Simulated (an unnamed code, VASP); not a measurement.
## MgBe2Te2O in VASP and in the unnamed code

```xyz
6
Lattice="4.1822 0.0000 0.0000 -2.0911 3.6219 0.0000 0.0000 0.0000 9.6193" Properties=species:S:1:pos:R:3 pbc="T T T"
Mg    0.0000    0.0000    0.0000
Be    0.0000    2.4146    0.0000
Be    2.0911    1.2073    0.0000
Te    0.0000    0.0000    6.8282
Te    0.0000    0.0000    2.7911
O     0.0000    0.0000    4.8096
```

Alike in both runs: task relaxation of cell and atoms; functional PBE; k mesh 12 × 12 × 4; occupations gaussian, width 0.1 eV; no spin polarisation.

|  | VASP | unnamed code |
| --- | --- | --- |
| version | VASP 6.6.1 | unnamed code |
| potentials or method | VASP PAW PBE potentials, release 64 (Mg, Be, Te, O) | scalar-relativistic, plane waves, PAW |
| plane-wave cutoff (eV) | 600 | 420 |
| valence electrons in the cell | 24 | 52 |

The unnamed code gave:

| Item | Value |
| --- | --- |
| gap on the k mesh at the Fermi level, each at its own relaxed structure (eV) | none |
| relaxed volume (Å³/atom) | 24.36 |
| relaxed length of the cell vector where the two differ most in proportion (Å) | 9.676 |

Task: What did VASP give for the same quantities?

Result: gap on the k mesh at the Fermi level, each at its own relaxed structure (eV): none; relaxed volume (Å³/atom): 24.37; relaxed length of the cell vector where the two differ most in proportion (Å): 9.665.

A gap of «none» marks a metal or a gap that the smearing closes. VASP's potentials hold 24 valence electrons a cell and the unnamed code's 52, so a difference there can come from the potentials and not from the codes.

Neither program's run includes spin-orbit coupling.

How long it took:

|  | VASP | unnamed code |
| --- | --- | --- |
| wall time | not given | 66 s |
| run on | 1 core | 1 thread |
| processor | Intel Xeon 6975P-C (Granite Rapids) | Intel Xeon at 2.7 GHz |
| launch command | `mpirun -np 1 vasp_std > vasp.out` | `dft run input.yaml --threads 1 --pin off --max-ram 2560MiB --backend cpu --events-out ev --progress --plain --runs-dir out` |

Each run was timed once on a shared host, so it is rough. The unnamed code's time covers its whole relaxation, of 4 steps. The unnamed code was a development build. These times show the scale of the cost.
